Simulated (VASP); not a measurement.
A run of VASP 6.6.1 is set up as follows.

Contents of POSCAR:

```
NaF
1.0
    3.8680668539      0.0000000000      0.0000000000
   -1.9340334270      3.3498441590      0.0000000000
    0.0000000000      0.0000000000      4.5514116987
Na F
2 2
Direct
    0.3333333333      0.6666666667      0.2500000000
    0.6666666667      0.3333333333      0.7500000000
    0.6666666667      0.3333333333      0.2500000000
    0.3333333333      0.6666666667      0.7500000000
```

INCAR.step1

```
ALGO = Normal
EDIFF = 1E-5
ENCUT = 520
GGA = PE
ISIF = 2
ISMEAR = 0
KPAR = 2
LASPH = T
LCHARG = F
LREAL = F
LWAVE = T
NBANDS = 22
NELM = 60
PREC = Accurate
SIGMA = 0.01
```

File INCAR.step2:

```
AEXX = 0.35
ALGO = Normal
EDIFF = 1E-7
ENCUT = 520
GGA = PE
HFSCREEN = 0.2078
ISIF = 2
ISMEAR = 0
ISTART = 1
KPAR = 2
LASPH = T
LCHARG = F
LHFCALC = T
LREAL = F
LWAVE = F
NBANDS = 22
NELM = 60
PREC = Accurate
PRECFOCK = Normal
SIGMA = 0.01
```

Contents of KPOINTS:

```
k-points
0
Gamma
  6 6 4
```

Potentials or basis: VASP PAW PBE potentials, release 64 (Na_pv, F).

Launch:

```console
$ cat potpaw_PBE.64/Na_pv/POTCAR potpaw_PBE.64/F/POTCAR > POTCAR
$ cp INCAR.step1 INCAR
$ mpirun -np 2 vasp_std > vasp.out
$ cp INCAR.step2 INCAR
$ mpirun -np 2 vasp_std > vasp.out
```

**Question.** What does it give for the pressure?

**Answer.** 0.6 GPa.

**Question.** Estimate the band gap on the k mesh.

**Answer.** 8.56 eV.

Stress tensor (GPa, compression positive):
```
0.58 0.00 0.00
0.00 0.58 0.00
0.00 0.00 0.77
```

Caveat: the PAW data sets were made with another functional, which shifts forces and pressure a little.

The VASP run behind this (4 atoms in its input) took 65 min of wall time on 2 MPI ranks of Intel Xeon Platinum 8175M (Skylake/Cascade Lake). The host was shared with other jobs.
